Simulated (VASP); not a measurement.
# CoSn2 (I4/mcm) in VASP: notebook

CoSn2 is run at these levels: PBEsol; tasks: single point.

All numbers are computed with VASP 6.6.1; they aren't measurements. Logs are shortened: lines on timing, memory, paths and dates and some standing lists are left out, and cuts for length are marked.

## Step 1: The cell of the first run

Symmetry: I4/mcm, No. 140, tetragonal system. Conventional cell: a = 6.115 Å, b = 6.115 Å, c = 5.244 Å, α = 90.00°, β = 90.00°, γ = 90.00°. Within 3.5 Å of Co (site symmetry 422) lie 2 Co at 2.62 Å and 8 Sn at 2.63 Å. Within 3.5 Å of Sn (site symmetry m2m) lie 4 Co at 2.63 Å and 11 Sn at 2.86 to 3.31 Å.

## Step 2: Single point, PBEsol

The input, INCAR:

```
PREC     = Accurate       # precision mode
ENCUT    = 520            # plane-wave cutoff, eV
EDIFF    = 1E-6           # SCF threshold, eV
ISMEAR   = 0              # smearing method
SIGMA    = 0.1            # smearing width, eV
LREAL    = False          # projectors in reciprocal space
LASPH    = True           # aspherical terms in the spheres
NELM     = 80             # most SCF steps
ALGO     = Fast           # electronic algorithm
ISIF     = 2              # what is computed and relaxed
LWAVE    = False          # write WAVECAR
LCHARG   = True           # write CHGCAR
GGA      = PS             # functional
LELF     = True           # ELF
LVHAR    = True         
NBANDS   = 46             # bands
```

The input, KPOINTS:

```
regular mesh
0
Gamma
  8 8 8
```

The input, POSCAR:

```
CoSn2
1.0
   -3.0575402175      3.0575402175      2.6221309901
    3.0575402175     -3.0575402175      2.6221309901
    3.0575402175      3.0575402175     -2.6221309901
Co Sn
2 4
Direct
    0.2500000000      0.2500000000      0.0000000000
    0.7500000000      0.7500000000      0.0000000000
    0.6655537758      0.1655537758      0.8311075517
    0.1655537758      0.3344462242      0.5000000000
    0.3344462242      0.8344462242      0.1688924483
    0.8344462242      0.6655537758      0.5000000000
```

Potentials or basis: VASP PAW PBE potentials, release 64 (Co, Sn_d).

Launch:

```bash
cat potpaw_PBE.64/Co/POTCAR potpaw_PBE.64/Sn_d/POTCAR > POTCAR
mpirun -np 1 vasp_std > vasp.out
```

OUTCAR:

```text
PREC = Accurate
   ENCUT = 520
   EDIFF = 1E-6
   ISMEAR = 0
   LREAL = False
   LASPH = True
   NELM = 80
   ISIF = 2
   GGA = PS

 ion  position               nearest neighbor table
   1  0.250  0.250  0.000-   2 2.62   2 2.62   5 2.63   3 2.63   6 2.63   6 2.63   4 2.63   4 2.63
                             3 2.63   5 2.63
   2  0.750  0.750  0.000-   1 2.62   1 2.62   5 2.63   3 2.63   4 2.63   4 2.63   6 2.63   6 2.63
                             5 2.63   3 2.63
   3  0.666  0.166  0.831-   1 2.63   2 2.63   1 2.63   2 2.63   5 2.86   5 3.00   5 3.00   4 3.23
                             6 3.23   6 3.23   4 3.23   4 3.31   6 3.31   6 3.31   4 3.31
   4  0.166  0.334  0.500-   2 2.63   2 2.63   1 2.63   1 2.63   6 2.86   6 3.00   6 3.00   5 3.23
                             3 3.23   5 3.23   3 3.23   3 3.31   5 3.31   5 3.31   3 3.31
   5  0.334  0.834  0.169-   1 2.63   2 2.63   1 2.63   2 2.63   3 2.86   3 3.00   3 3.00   6 3.23
                             4 3.23   6 3.23   4 3.23   6 3.31   4 3.31   4 3.31   6 3.31
   6  0.834  0.666  0.500-   1 2.63   1 2.63   2 2.63   2 2.63   4 2.86   4 3.00   4 3.00   5 3.23
                             3 3.23   5 3.23   3 3.23   3 3.31   5 3.31   3 3.31   5 3.31

  LATTYP: Found a body centered tetragonal cell.
 ALAT       =     6.1150804350
 C/A-ratio  =     0.8575949304

  Lattice vectors:

 A1 = (  -3.0575402175,   3.0575402175,   2.6221309901)
 A2 = (   3.0575402175,  -3.0575402175,   2.6221309901)
 A3 = (   3.0575402175,   3.0575402175,  -2.6221309901)

Analysis of symmetry for initial positions (statically):
=====================================================================
 Subroutine PRICEL returns:
 Original cell was already a primitive cell.

 Routine SETGRP: Setting up the symmetry group for a
 body centered tetragonal supercell.

 Subroutine GETGRP returns: Found 16 space group operations
 (whereof  8 operations were pure point group operations)
 out of a pool of 16 trial point group operations.

The static configuration has the point symmetry C_4h.
 The point group associated with its full space group is D_4h.

Analysis of symmetry for dynamics (positions and initial velocities):
=====================================================================
 Subroutine PRICEL returns:
 Original cell was already a primitive cell.

 Routine SETGRP: Setting up the symmetry group for a
 body centered tetragonal supercell.

 Subroutine GETGRP returns: Found 16 space group operations
 (whereof  8 operations were pure point group operations)
 out of a pool of 16 trial point group operations.

The dynamic configuration has the point symmetry C_4h.
 The point group associated with its full space group is D_4h.

 Subroutine INISYM returns: Found 16 space group operations
 (whereof  8 operations are pure point group operations),
 and found     1 'primitive' translations

----------------------------------------------------------------------------------------

                                     Primitive cell

  volume of cell :      98.0525

  direct lattice vectors                    reciprocal lattice vectors
    -3.057540218  3.057540218  2.622130990     0.000000000  0.163530147  0.190684600
     3.057540218 -3.057540218  2.622130990     0.163530147  0.000000000  0.190684600
     3.057540218  3.057540218 -2.622130990     0.163530147  0.163530147  0.000000000

  length of vectors
     5.056943276  5.056943276  5.056943276     0.251202559  0.251202559  0.231266551

  position of ions in fractional coordinates (direct lattice)
     0.250000000  0.250000000  0.000000000
     0.750000000  0.750000000  0.000000000
     0.665553776  0.165553776  0.831107552
     0.165553776  0.334446224  0.500000000
     0.334446224  0.834446224  0.168892448
     0.834446224  0.665553776  0.500000000

  ion indices of the primitive-cell ions
   primitive index   ion index
                 1           1
                 2           2
                 3           3
                 4           4
                 5           5
                 6           6

----------------------------------------------------------------------------------------

 KPOINTS: regular mesh

Automatic generation of k-mesh.
 Grid dimensions read from file:
 generate k-points for:    8    8    8

 Generating k-lattice:

  Cartesian coordinates                     Fractional coordinates (reciprocal lattice)
     0.000000000  0.020441268  0.023835575     0.125000000  0.000000000  0.000000000
     0.020441268  0.000000000  0.023835575     0.000000000  0.125000000  0.000000000
     0.020441268  0.020441268  0.000000000     0.000000000  0.000000000  0.125000000

  Length of vectors
     0.031400320  0.031400320  0.028908319

  Shift w.r.t. Gamma in fractional coordinates (k-lattice)
     0.000000000  0.000000000  0.000000000

 Subroutine IBZKPT returns following result:
 ===========================================

 Found     59 irreducible k-points:

 Following reciprocal coordinates:
            Coordinates               Weight
  0.000000  0.000000  0.000000      1.000000
  0.125000 -0.000000  0.000000      8.000000
  0.250000 -0.000000  0.000000      8.000000
  0.375000 -0.000000  0.000000      8.000000
  0.500000 -0.000000  0.000000      4.000000
  0.125000  0.125000  0.000000      8.000000
[... 16 lines left out ...]
  0.250000  0.125000  0.125000     16.000000
  0.375000  0.125000  0.125000      8.000000
 [... further k-points ...]
   k-points           NKPTS =     59   k-points in BZ     NKDIM =     59   number of bands    NBANDS=     46
   number of dos      NEDOS =    301   number of ions     NIONS =      6
   total plane-waves  NPLWV =  64000
   dimension x,y,z NGX =    40 NGY =   40 NGZ =   40
   dimension x,y,z NGXF=    80 NGYF=   80 NGZF=   80
   ions per type =               2   4
   NGX,Y,Z   is equivalent  to a cutoff of  13.15, 13.15, 13.15 a.u.
   NGXF,Y,Z  is equivalent  to a cutoff of  26.30, 26.30, 26.30 a.u.
 SYSTEM =  unknown system
   PREC   = accura    normal or accurate (medium, high low for compatibility)
   ISTART =      0    job   : 0-new  1-cont  2-samecut
   ICHARG =      2    charge: 1-file 2-atom 10-const
   ISPIN  =      1    spin polarized calculation?
   LNONCOLLINEAR =      F non collinear calculations
   LSORBIT =      F    spin-orbit coupling
   LASPH  =      T    aspherical Exc in radial PAW
   ENCUT  =  520.0 eV  38.22 Ry    6.18 a.u.   9.40  9.40  9.40*2*pi/ulx,y,z
   NELM   =     80;   NELMIN=  2; NELMDL= -5     # of ELM steps
   EDIFF  = 0.1E-05   stopping-criterion for ELM
   LREAL  =      F    real-space projection
   EDIFFG = 0.1E-04   stopping-criterion for IOM
   NSW    =      0    number of steps for IOM
   IBRION =     -1    ionic relax: 0-MD 1-quasi-New 2-CG
   NFREE  =      0    steps in history (QN), initial steepest desc. (CG)
   ISIF   =      2    stress and relaxation
   ISYM   =      2    0-nonsym 1-usesym 2-fastsym
   POTIM  = 0.5000    time-step for ionic-motion
   TEBEG  =    0.0;   TEEND  =   0.0 temperature during run
   PSTRESS=    0.0 pullay stress
   NELECT =      74.0000    total number of electrons
   NUPDOWN=      -1.0000    fix difference up-down
   EMIN   =  10.00;   EMAX   =-10.00  energy-range for DOS
   EFERMI =   0.00;   METHOD = LEGACY
   ISMEAR =     0;   SIGMA  =   0.10  broadening in eV -4-tet -1-fermi 0-gaus
   EFERMI_NEDOS =   21; number of points for ismear=-14 and -15
   IALGO  =     68    algorithm
   IMIX   =      4    mixing-type and parameters
     AMIX     =   0.40;   BMIX     =  1.00
     AMIX_MAG =   1.60;   BMIX_MAG =  1.00
  volume/ion in A,a.u.               =      16.34       110.28
  Fermi-wavevector in a.u.,A,eV,Ry     =   1.490502  2.816640 30.226642  2.221596
  Thomas-Fermi vector in A             =   2.603276
   LORBIT       =      0    0 simple, 1 ext, 2 COOP (PROOUT), +10 PAW based schemes
   GGA     = PS    functional components
   LHFCALC =     F    Hartree Fock is set to
   AEXX    =    0.0000 exact exchange contribution
   IVDW    =     0    specifies the selected vdW correction
   LEPSILON=     F    determine dielectric tensor
   LRPA    =     F    only Hartree local field effects (RPA)
 non-spin polarized calculation
 RMM-DIIS sequential band-by-band and
 Gauss-broadening in eV      SIGMA  =   0.10
  energy-cutoff  :      520.00
  volume of cell :       98.05
 maximum number of plane-waves:      2677
 NGX is ok and might be reduce to    40
   NGX = 19   NGY = 19   NGZ = 19

 number of electron      74.0000009 magnetization

 Free energy of the ion-electron system (eV)
  ---------------------------------------------------
  ext. energy  EPLUGINS =         0.00000000
  ---------------------------------------------------
  free energy    TOTEN  =       -33.00867161 eV

  energy without entropy =      -32.99458753  energy(sigma->0) =      -33.00162957

 E-fermi :  12.1561     XC(G=0): -12.5454

 val. band max:       12.1504588362   @ k =  -0.2500   0.3750   0.2500
 cond. band min:      12.1740988329   @ k =   0.2500   0.1250   0.1250
 fundamental gap:      0.0236399967
 Fermi energy:        12.1560749609

 k-point     1 :       0.0000    0.0000    0.0000
  band No.  band energies     occupation
      1      -9.4701      2.00000
      2      -9.4540      2.00000
      3      -9.4156      2.00000
      4      -9.4156      2.00000
      5      -9.4091      2.00000
      6      -9.4057      2.00000
[... 38 lines left out ...]
     45      17.4419      0.00000
     46      18.0579      0.00000

 k-point     2 :       0.1250   -0.0000    0.0000
  band No.  band energies     occupation
      1      -9.4824      2.00000
      2      -9.4590      2.00000
      3      -9.4462      2.00000
      4      -9.4369      2.00000
      5      -9.4262      2.00000
      6      -9.3795      2.00000
[... 38 lines left out ...]
     45      17.5812      0.00000
     46      18.3053      0.00000

 k-point     3 :       0.2500   -0.0000    0.0000
  band No.  band energies     occupation
      1      -9.5073      2.00000
      2      -9.5062      2.00000
      3      -9.4779      2.00000
      4      -9.4230      2.00000
      5      -9.3966      2.00000
      6      -9.3781      2.00000
[... 38 lines left out ...]
     45      17.8156      0.00000
     46      18.0067      0.00000

 k-point     4 :       0.3750   -0.0000    0.0000
  band No.  band energies     occupation
      1      -9.5255      2.00000
      2      -9.5242      2.00000
      3      -9.4961      2.00000
      4      -9.4436      2.00000
      5      -9.3784      2.00000
      6      -9.3637      2.00000
[... 920 lines left out ...]
     45      17.8069      0.00000
     46      18.0080      0.00000

 k-point    23 :       0.2500    0.1250    0.1250
  band No.  band energies     occupation
      1      -9.5356      2.00000
      2      -9.5228      2.00000
      3      -9.4683      2.00000
      4      -9.4402      2.00000
      5      -9.3977      2.00000
      6      -9.3753      2.00000
[... 38 lines left out ...]
     45      16.8772      0.00000
     46      17.7367      0.00000

 k-point    24 :       0.3750    0.1250    0.1250
  band No.  band energies     occupation
      1      -9.5300      2.00000
      2      -9.5300      2.00000
      3      -9.4653      2.00000
      4      -9.4653      2.00000
      5      -9.3880      2.00000
      6      -9.3880      2.00000
[... 38 lines left out ...]
     45      16.7462      0.00000
     46      16.7462      0.00000

 [... further k-points ...]
[... 5 lines left out ...]
  --------------------------------------------------------------------------------------
  -------------------------------------------------------------------------------------
  Total        7.2832448      7.2832448      7.3026128      0.0000000      0.0000000      0.0000000
  in kB      119.0081644    119.0081644    119.3246374      0.0000000      0.0000000      0.0000000
  external PRESSURE =     119.1136554 kB  Pullay stress =       0.0000000 kB

 VOLUME and BASIS-vectors are now :
 -----------------------------------------------------------------------------
  energy-cutoff  :      520.00
  volume of cell :       98.05
      direct lattice vectors                 reciprocal lattice vectors
    -3.057540218  3.057540218  2.622130990     0.000000000  0.163530147  0.190684600
     3.057540218 -3.057540218  2.622130990     0.163530147  0.000000000  0.190684600
     3.057540218  3.057540218 -2.622130990     0.163530147  0.163530147  0.000000000

 POSITION                                       TOTAL-FORCE (eV/Angst)
 -----------------------------------------------------------------------------------
      0.00000      0.00000      1.31107         0.000000      0.000000      0.000000
      0.00000      0.00000      3.93320         0.000000      0.000000      0.000000
      1.01237      4.06991     -0.00000        -0.000887     -0.000887     -0.000000
      2.04517      1.01237      0.00000         0.000887     -0.000887      0.000000
      2.04517     -1.01237      2.62213         0.000887      0.000887      0.000000
      1.01237      2.04517      2.62213        -0.000887      0.000887     -0.000000
 -----------------------------------------------------------------------------------
    total drift:                               -0.000000     -0.000000      0.000000

  FREE ENERGIE OF THE ION-ELECTRON SYSTEM (eV)
  ---------------------------------------------------
  free  energy   TOTEN  =       -33.0086716093 eV

  energy  without entropy=      -32.9945875340  energy(sigma->0) =      -33.00162957
```

Wall time 3.5 min (1 thread of AMD EPYC 9R45 (Zen 5), shared host); peak memory 0.34 GiB.

Results:

| Item | Value |
| --- | --- |
| Free energy | -33.0087 eV |
| Pressure | 11.9 GPa |
| Band gap on the k mesh | zero (bands 37 and 38 overlap by 1.84 eV) |

Levels at points of the mesh, in eV from the Fermi level:
| k point | band 34 | band 35 | band 36 | band 37 | band 38 | band 39 | band 40 | band 41 |
| --- | --- | --- | --- | --- | --- | --- | --- | --- |
| (0.00, 0.00, 0.00) | -1.53 | -1.31 | -1.16 | -0.66 | -0.66 | 0.50 | 0.61 | 0.70 |
| (0.50, 0.00, 0.00) | -1.18 | -0.82 | -0.82 | 0.23 | 0.23 | 2.30 | 2.30 | 3.53 |
| (0.50, 0.50, 0.00) | -1.28 | -1.19 | -0.80 | -0.66 | 0.83 | 0.99 | 1.79 | 3.32 |
| (0.50, 0.50, 0.50) | -0.78 | -0.78 | 0.29 | 0.58 | 1.75 | 2.76 | 2.76 | 2.91 |

Caveat: the cell stands under pressure; the PAW data sets were made with another functional, which shifts forces and pressure a little; spin-orbit coupling is left out, which moves the levels of the heavy elements; the run has no spin polarisation.

(Continued in part 2 of 2.)
